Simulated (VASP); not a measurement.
Wanted: the native input for a VASP 6.6.1 run.

* Task: relaxation of cell and atoms
* Functional: PBE
* Dispersion: D3(BJ)
* Potentials or basis: VASP PAW PBE potentials, release 64 (Mg, O)
* Cutoff: 600 eV
* k mesh: 10 × 10 × 10
* Occupations: gaussian, width 0.02 eV
* Spin: no spin polarisation
* Dipole correction: no
* Further INCAR settings: ALGO = Normal; EDIFF = 1e-07; IBRION = 2; EDIFFG = -0.002; NSW = 100; ISIF = 3

The structure of MgO lies in POSCAR:

```
MgO
1.0
    0.0000000000      2.1085000000      2.1085000000
    2.1085000000      0.0000000000      2.1085000000
    2.1085000000      2.1085000000      0.0000000000
Mg O
1 1
Direct
    0.0000000000      0.0000000000      0.0000000000
    0.5000000000      0.5000000000      0.5000000000
```

These files were run (other wordings do the same):

INCAR

```
SYSTEM = MgO
  PREC = Accurate
  ENCUT = 600
  EDIFF = 1E-7
  ISMEAR = 0
  SIGMA = 0.02
  LREAL = .FALSE.
  LASPH = .TRUE.
  NELM = 120
  ALGO = Normal
  ISIF = 3
  LWAVE = .FALSE.
  LCHARG = .FALSE.
  GGA = PE
  IVDW = 12
  IBRION = 2
  NSW = 100
  EDIFFG = -0.002
  GGA_COMPAT = .FALSE.
  NELMIN = 4
```

KPOINTS

```
Automatic mesh
0
G
  10 10 10
  0 0 0
```

Potentials or basis: VASP PAW PBE potentials, release 64 (Mg, O).

Launch:

```bash
$ cat potpaw_PBE.64/Mg/POTCAR potpaw_PBE.64/O/POTCAR > POTCAR
$ mpirun -np 1 vasp_std > vasp.out
```

It gave:

```yaml
Relaxed_volume: 9.25 Å³/atom
Relaxed_cell: a = 2.969 Å, b = 2.969 Å, c = 2.969 Å, α = 60.00°, β = 60.00°, γ = 60.00°
Space_group_after_relaxing_to_0.1_Å: Fm-3m (No. 225)
Energy_gained_by_relaxing: 0.8 meV/atom
Ionic_steps: 3
Pressure_after_relaxing: 0.0 GPa
Band_gap_on_the_k_mesh: 4.82 eV
Dispersion_energy_per_atom: -0.296 eV
```

It took 19 s on 1 thread of Intel Xeon 8481C (shared host), peak memory 0.16 GiB.
